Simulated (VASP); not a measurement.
Wanted: the native input for a VASP 6.6.1 run.

* Task: single point
* Functional: PBE
* Potentials or basis: VASP PAW PBE potentials, release 64 (Zr_sv, H)
* Cutoff: 520 eV
* k mesh: 3 × 2 × 3
* Occupations: gaussian, width 0.05 eV
* Spin: no spin polarisation
* Dipole correction: no
* Further INCAR settings: ALGO = Normal; EDIFF = 1e-06; NBANDS = 84

The structure of Zr12H (a cell with a defect) lies in POSCAR:

```
Zr12H
1.0
    6.4600000000      0.0000000000      0.0000000000
   -4.8450000000      8.3917860000      0.0000000000
    0.0000000000      0.0000000000      5.1453900000
Zr H
12 1
Direct
    0.0065599491      0.0032941736     -0.0019650600
    0.1734365955      0.2250035928      0.5210075427
   -0.0008040821      0.3310950732      0.0115590849
    0.1622643429      0.5522158215      0.4942727373
   -0.0012480255      0.6650748720     -0.0037583157
    0.1658026910      0.8884989441      0.5016113453
    0.4981227440      0.0028761458     -0.0116836625
    0.6662326620      0.2213271406      0.5082069581
    0.5036070932      0.3343244215      0.0151525929
    0.6682628286      0.5541002833      0.4942255106
    0.4947635193      0.6595612662     -0.0219137908
    0.6674959515      0.8890142098      0.5015382702
    0.6638050510      0.8860890876      1.1115903751
```

These files were run (other wordings do the same):

INCAR

```
ALGO = Normal
EDIFF = 1E-6
ENCUT = 520
GGA = PE
ISIF = 2
ISMEAR = 0
LASPH = T
LCHARG = T
LELF = T
LREAL = F
LVHAR = T
LWAVE = F
NBANDS = 84
NELM = 100
PREC = Accurate
SIGMA = 0.05
```

KPOINTS

```
k-points
0
Gamma
  3 2 3
```

Potentials or basis: VASP PAW PBE potentials, release 64 (Zr_sv, H).

Launch:

```console
$ cat potpaw_PBE.64/Zr_sv/POTCAR potpaw_PBE.64/H/POTCAR > POTCAR
$ mpirun -np 1 vasp_std > vasp.out
```

It gave:

```yaml
Pressure: 2.1 GPa
Largest_force: 0.019 eV/Å
Band_gap_on_the_k_mesh: zero (an odd number of electrons rules out a gap without spin polarisation)
```

Caveat: the k points lie up to 0.41 Å⁻¹ apart, too coarse for converged energies and pressures of a metal.

Run time: 6 min on 1 thread of Intel(R) Xeon(R) Platinum 8259CL CPU @ 2.50GHz (Skylake/Cascade Lake), with other jobs on the host, peak memory 0.43 GiB.
